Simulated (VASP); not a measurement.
Here is a VASP 6.6.1 calculation.

Contents of INCAR:

```
ALGO     = Normal         # electronic algorithm
EDIFF    = 1E-6           # SCF threshold, eV
ENCUT    = 500            # plane-wave cutoff, eV
GGA      = PS             # functional
GGA_COMPAT= False        
ISIF     = 2              # what is computed and relaxed
ISMEAR   = 0              # smearing method
LASPH    = True           # aspherical terms in the spheres
LCHARG   = True           # write CHGCAR
LELF     = True           # ELF
LREAL    = False          # projectors in reciprocal space
LVHAR    = True         
LWAVE    = False          # write WAVECAR
NBANDS   = 16             # bands
NELM     = 120            # most SCF steps
PREC     = Accurate       # precision mode
SIGMA    = 0.05           # smearing width, eV
```

File KPOINTS:

```
k-points
0
Gamma
  6 6 6
```

POSCAR

```
GaSb
1.0
    0.0000000000      3.0368187905      3.0368187905
    3.0368187905      0.0000000000      3.0368187905
    3.0368187905      3.0368187905      0.0000000000
Ga Sb
1 1
Direct
    0.0000000000      0.0000000000      0.0000000000
    0.7500000000      0.7500000000      0.7500000000
```

Potentials or basis: VASP PAW PBE potentials, release 64 (Ga_d, Sb).

Launch:

```sh
$ cat potpaw_PBE.64/Ga_d/POTCAR potpaw_PBE.64/Sb/POTCAR > POTCAR
$ mpirun -np 1 vasp_std > vasp.out
```

(1) Estimate the pressure.

(2) Predict the band gap on the k mesh.

Answers

(1) 1.1 GPa.

(2) 0.14 eV.

Caveat: semilocal functionals underestimate gaps, and a narrow one can read as zero; the PAW data sets were made with another functional, which shifts forces and pressure a little; spin-orbit coupling is left out, which moves the levels of the heavy elements.

Time and hardware: a run of the PBEsol single point behind this (2 atoms in its input) took 9.8 s on one MPI rank of Intel Xeon 8481C. The host was shared, so the time is rough.
